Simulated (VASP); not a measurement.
# B2WN4 in VASP: single point with PBEsol

Aim: the single point of B2WN4 with PBEsol.

All numbers are computed with VASP 6.6.1; they aren't measurements. Logs are shortened: lines on timing, memory, paths and dates and some standing lists are left out, and cuts for length are marked.

## Step 1: The cell of the first run

The typed cell holds 7 atoms: a = 5.305 Å, b = 5.306 Å, c = 5.305 Å, α = 124.06°, β = 117.97°, γ = 88.34°.

## Step 2: Single point, PBEsol

Contents of INCAR:

```
ALGO     = Normal         # electronic algorithm
EDIFF    = 1E-6           # SCF threshold, eV
ENCUT    = 600            # plane-wave cutoff, eV
GGA      = PS             # functional
GGA_COMPAT= False        
ISIF     = 2              # what is computed and relaxed
ISMEAR   = -1             # smearing method
LASPH    = True           # aspherical terms in the spheres
LCHARG   = False          # write CHGCAR
LREAL    = False          # projectors in reciprocal space
LWAVE    = False          # write WAVECAR
NBANDS   = 29             # bands
NELM     = 120            # most SCF steps
PREC     = Accurate       # precision mode
SIGMA    = 0.05           # smearing width, eV
```

Contents of KPOINTS:

```
k-points
0
Gamma
  6 6 6
```

Contents of POSCAR:

```
B2WN4
1.0
   -2.4870285060      2.7379367269      3.8034796319
    2.4876308931     -2.7315801028      3.8077387550
    2.4885413665      2.7295587418     -3.8080390688
B W N
2 1 4
Direct
    0.5485111468      0.4918673901     -0.2005177591
    0.2909190336      0.2342696648     -0.2005259094
   -0.0802935701      0.1282244565      0.0646256539
    0.2160810422      0.3382028885      0.5709758294
    0.6233359922      0.3381411851      0.9781722373
    0.7267841568      0.7328414149     -0.1378210207
    0.1126367028      0.1186811251     -0.1378409069
```

Potentials or basis: VASP PAW PBE potentials, release 64 (B, W_sv, N).

Launch:

```sh
> cat potpaw_PBE.64/B/POTCAR potpaw_PBE.64/W_sv/POTCAR potpaw_PBE.64/N/POTCAR > POTCAR
> mpirun -np 1 vasp_std > vasp.out
```

OUTCAR:

```text
EDIFF = 1E-6
   ENCUT = 600
   GGA = PS
   ISIF = 2
   ISMEAR = -1
   LASPH = True
   LREAL = False
   NELM = 120
   PREC = Accurate

 ion  position               nearest neighbor table
   1  0.549  0.492  0.799-   6 1.39   5 1.49   4 1.49   2 1.96
   2  0.291  0.234  0.799-   7 1.39   5 1.49   4 1.49   1 1.96
   3  0.920  0.128  0.065-   7 1.78   6 1.78   4 1.93   5 1.93
   4  0.216  0.338  0.571-   1 1.49   2 1.49   3 1.93
   5  0.623  0.338  0.978-   2 1.49   1 1.49   3 1.93
   6  0.727  0.733  0.862-   1 1.39   3 1.78
   7  0.113  0.119  0.862-   2 1.39   3 1.78

  LATTYP: Found a base centered monoclinic cell.
 ALAT       =    17.1400971287
 B/A-ratio  =     0.4440593894
 C/A-ratio  =     0.3189887162
 COS(beta)  =    -0.9569285643

  Lattice vectors:

 A1 = (  -2.4906566141,  -8.2034108346,  -3.7986198812)
 A2 = (  -2.4900542270,  -8.1970542105,   3.8125985057)
 A3 = (   0.0015128605,   5.4674954687,  -0.0045594369)

Analysis of symmetry for initial positions (statically):
=====================================================================
 Subroutine PRICEL returns:
 Original cell was already a primitive cell.

 Routine SETGRP: Setting up the symmetry group for a
 base centered monoclinic supercell.

 Subroutine GETGRP returns: Found  1 space group operations
 (whereof  1 operations were pure point group operations)
 out of a pool of  4 trial point group operations.

The static configuration has the point symmetry C_1 .

Analysis of symmetry for dynamics (positions and initial velocities):
=====================================================================
 Subroutine PRICEL returns:
 Original cell was already a primitive cell.

 Routine SETGRP: Setting up the symmetry group for a
 base centered monoclinic supercell.

 Subroutine GETGRP returns: Found  1 space group operations
 (whereof  1 operations were pure point group operations)
 out of a pool of  4 trial point group operations.

The dynamic configuration has the point symmetry C_1 .

 Subroutine INISYM returns: Found  1 space group operations
 (whereof  1 operations are pure point group operations),
 and found     1 'primitive' translations

----------------------------------------------------------------------------------------

                                     Primitive cell

  volume of cell :     103.5401

  direct lattice vectors                    reciprocal lattice vectors
    -2.487028506  2.737936727  3.803479632     0.000082259  0.183008514  0.131232161
     2.487630893 -2.731580103  3.807738755     0.200965624  0.000053944  0.131369059
[... 95 lines left out ...]
   EDIFF  = 0.1E-05   stopping-criterion for ELM
   LREAL  =      F    real-space projection
   EDIFFG = 0.1E-04   stopping-criterion for IOM
   NSW    =      0    number of steps for IOM
   IBRION =     -1    ionic relax: 0-MD 1-quasi-New 2-CG
   NFREE  =      0    steps in history (QN), initial steepest desc. (CG)
   ISIF   =      2    stress and relaxation
   ISYM   =      2    0-nonsym 1-usesym 2-fastsym
   POTIM  = 0.5000    time-step for ionic-motion
   TEBEG  =    0.0;   TEEND  =   0.0 temperature during run
   PSTRESS=    0.0 pullay stress
   NELECT =      40.0000    total number of electrons
   NUPDOWN=      -1.0000    fix difference up-down
   EMIN   =  10.00;   EMAX   =-10.00  energy-range for DOS
   EFERMI =   0.00;   METHOD = LEGACY
   ISMEAR =    -1;   SIGMA  =   0.05  broadening in eV -4-tet -1-fermi 0-gaus
   EFERMI_NEDOS =   21; number of points for ismear=-14 and -15
   IALGO  =     38    algorithm
   IMIX   =      4    mixing-type and parameters
     AMIX     =   0.40;   BMIX     =  1.00
     AMIX_MAG =   1.60;   BMIX_MAG =  1.00
  volume/ion in A,a.u.               =      14.79        99.82
  Fermi-wavevector in a.u.,A,eV,Ry     =   1.192318  2.253154 19.342339  1.421622
  Thomas-Fermi vector in A             =   2.328359
   LORBIT       =      0    0 simple, 1 ext, 2 COOP (PROOUT), +10 PAW based schemes
   GGA     = PS    functional components
   LHFCALC =     F    Hartree Fock is set to
   AEXX    =    0.0000 exact exchange contribution
   IVDW    =     0    specifies the selected vdW correction
   LEPSILON=     F    determine dielectric tensor
   LRPA    =     F    only Hartree local field effects (RPA)
 non-spin polarized calculation
  energy-cutoff  :      600.00
  volume of cell :      103.54
 maximum number of plane-waves:      3473
   NGX = 21   NGY = 21   NGZ = 21

 number of electron      39.9999999 magnetization

 Free energy of the ion-electron system (eV)
  ---------------------------------------------------
  ext. energy  EPLUGINS =         0.00000000
  ---------------------------------------------------
  free energy    TOTEN  =       -65.64871838 eV

  energy without entropy =      -65.64871837  energy(sigma->0) =      -65.64871838

 E-fermi :   1.8525     XC(G=0):  -8.8190

 val. band max:        1.0942277356   @ k =  -0.0000   0.5000  -0.0000
 cond. band min:       2.5616656409   @ k =   0.5000   0.5000   0.5000
 fundamental gap:      1.4674379054
 Fermi energy:         1.8525157315

 k-point     1 :       0.0000    0.0000    0.0000
  band No.  band energies     occupation
      1     -73.0241      2.00000
      2     -37.5012      2.00000
      3     -37.4143      2.00000
      4     -37.2817      2.00000
      5     -16.2329      2.00000
      6     -13.0076      2.00000
[... 757 lines left out ...]
     28       8.9990      0.00000
     29       9.4031      0.00000

 [... further k-points ...]
[... 5 lines left out ...]
  --------------------------------------------------------------------------------------
  -------------------------------------------------------------------------------------
  Total        0.2680814      0.3359006      0.5214129      0.0011421      0.0001977     -0.0001560
  in kB        4.1482874      5.1977211      8.0683360      0.0176729      0.0030588     -0.0024145
  external PRESSURE =       5.8047815 kB  Pullay stress =       0.0000000 kB

 VOLUME and BASIS-vectors are now :
 -----------------------------------------------------------------------------
  energy-cutoff  :      600.00
  volume of cell :      103.54
      direct lattice vectors                 reciprocal lattice vectors
    -2.487028506  2.737936727  3.803479632     0.000082259  0.183008514  0.131232161
     2.487630893 -2.731580103  3.807738755     0.200965624  0.000053944  0.131369059
     2.488541366  2.729558742 -3.808039069     0.201031936  0.182843334 -0.000168615

 POSITION                                       TOTAL-FORCE (eV/Angst)
 -----------------------------------------------------------------------------------
      1.84897      2.34045      0.91469         0.005760      0.000031      0.053836
      1.84878      2.33880     -1.04589         0.005778     -0.000071     -0.053690
     -1.80754      2.34424      3.74023         0.123296     -0.000082     -0.000187
      1.72482      1.22630     -0.06465         0.046013      0.045641     -0.000141
      1.72514      3.45297     -0.06652         0.046069     -0.045576     -0.000068
      2.16107      2.34144      2.27157        -0.113480     -0.000102     -0.170949
      2.16062      2.33752     -2.40282        -0.113436      0.000160      0.171199
 -----------------------------------------------------------------------------------
    total drift:                                0.000197     -0.000042     -0.000361

  FREE ENERGIE OF THE ION-ELECTRON SYSTEM (eV)
  ---------------------------------------------------
  free  energy   TOTEN  =       -65.6487183838 eV

  energy  without entropy=      -65.6487183714  energy(sigma->0) =      -65.64871838
```

stdout:

```text
POSCAR found type information on POSCAR B W N
 POSCAR found :  3 types and       7 ions
 scaLAPACK will be used
 -----------------------------------------------------------------------------
|                                                                             |
|                                                                             |
|     You enforced a specific xc type in the INCAR file but a different       |
|     I HOPE YOU KNOW WHAT YOU ARE DOING!                                     |
|                                                                             |
 -----------------------------------------------------------------------------

 LDA part: xc-table for (Slater+PW92), standard interpolation
 POSCAR, INCAR and KPOINTS ok, starting setup
 FFT: planning ... GRIDC
 FFT: planning ... GRID_SOFT
 FFT: planning ... GRID
 WAVECAR not read
 entering main loop
```

Run time: 9.9 min. Hardware: 1 thread of Oxide Virtual Turin-like, shared host; peak memory 0.47 GiB.

What came out:

```
Free energy            : -65.6487 eV
Pressure               : 0.6 GPa
Largest force          : 0.205 eV/Å
Band gap on the k mesh : 1.47 eV (least direct gap 1.99 eV)
```

Forces in eV/Å, atoms in the order of the input:
```
B    0.006  0.000  0.054
B    0.006  0.000 -0.054
W    0.123  0.000  0.000
N    0.046  0.046  0.000
N    0.046 -0.046  0.000
N   -0.113  0.000 -0.171
N   -0.113  0.000  0.171
```

Stress tensor (GPa, compression positive):
```
0.41 0.00 0.00
0.00 0.52 0.00
0.00 0.00 0.81
```

Levels at points of the mesh, in eV from the valence-band top:
| k point | band 16 | band 17 | band 18 | band 19 | band 20 | band 21 | band 22 | band 23 | band 24 | band 25 |
| --- | --- | --- | --- | --- | --- | --- | --- | --- | --- | --- |
| (0.00, 0.00, 0.00) | -3.11 | -1.86 | -1.75 | -0.84 | -0.43 | 2.53 | 2.92 | 3.96 | 4.21 | 4.44 |
| (0.50, 0.00, 0.00) | -3.63 | -2.06 | -1.28 | -1.23 | -0.61 | 2.90 | 3.14 | 4.09 | 4.53 | 4.62 |
| (0.00, 0.50, 0.50) | -3.63 | -2.06 | -1.28 | -1.23 | -0.61 | 2.90 | 3.14 | 4.09 | 4.53 | 4.62 |
| (0.00, 0.50, 0.00) | -3.30 | -2.21 | -1.38 | -1.01 | 0.00 | 2.08 | 3.37 | 3.59 | 4.14 | 5.55 |
| (0.50, 0.00, 0.50) | -3.30 | -2.21 | -1.38 | -1.01 | 0.00 | 2.08 | 3.37 | 3.59 | 4.14 | 5.55 |
| (0.50, 0.50, 0.00) | -2.71 | -1.89 | -1.78 | -1.50 | -1.50 | 3.64 | 3.75 | 4.15 | 4.53 | 5.43 |
| (0.00, 0.00, 0.50) | -2.71 | -1.89 | -1.78 | -1.50 | -1.50 | 3.64 | 3.75 | 4.15 | 4.53 | 5.43 |
| (0.50, 0.50, 0.50) | -2.58 | -2.24 | -1.29 | -1.22 | -0.52 | 1.47 | 3.52 | 4.46 | 4.86 | 4.87 |

Caveat: the PAW data sets were made with another functional, which shifts forces and pressure a little; spin-orbit coupling is left out, which moves the levels of the heavy elements.
